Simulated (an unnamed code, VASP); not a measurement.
# LaH: VASP beside the unnamed code

```
La H
1.0
    -4.04636    0.00018   -0.00181
    -0.00275   -0.00551   -6.24465
     0.00032   -6.99891   -0.00605
La H
4 4
Direct
  0.50024 0.26597 0.83333
  0.99991 0.26595 0.33331
  0.00015 0.73404 0.66667
  0.49970 0.73404 0.16670
  0.50027 0.66053 0.83326
  0.99981 0.66049 0.33324
  0.00013 0.33950 0.66673
  0.49979 0.33950 0.16676
```

Change from the starting cell: cell x2, atoms moved at random (sigma 0.1 Å) and cell strained at random (1.5 %), then relaxed without symmetry.

Alike in both runs: functional PBE; k mesh 6 × 4 × 4; occupations gaussian, width 0.2 eV; no spin polarisation.

The unnamed code relaxed the structure, and its values are those at the end. VASP's run is a single point on that final structure, the one shown.

```csv
,VASP,unnamed code
version,VASP 6.6.1,unnamed code
potentials or method,"VASP PAW PBE potentials, release 64 (La, H), cutoff 520 eV","scalar-relativistic, plane waves, PAW"
valence electrons in the cell,48,48
```

```csv
,VASP,unnamed code,unnamed code less VASP
gap on the k mesh at the Fermi level (eV),none,none,-
pressure (GPa),-0.1,0.0,+0.08
rms of the force components (eV/Å),0.004,0.003,-0.0016
```

A gap of «none» marks a metal or a gap that the smearing closes.

Spin-orbit coupling is off throughout.

Run times:

- unnamed code: 230 s of wall time on 1 thread of an Arm Neoverse V1, started by `dft run input.yaml --threads 1 --pin off --max-ram 2560MiB --backend cpu --events-out ev --progress --plain --runs-dir out`.

Each time is that of a single run on a shared host, so it is rough. The unnamed code's time covers its whole relaxation, of 5 steps. The unnamed code was a development build.
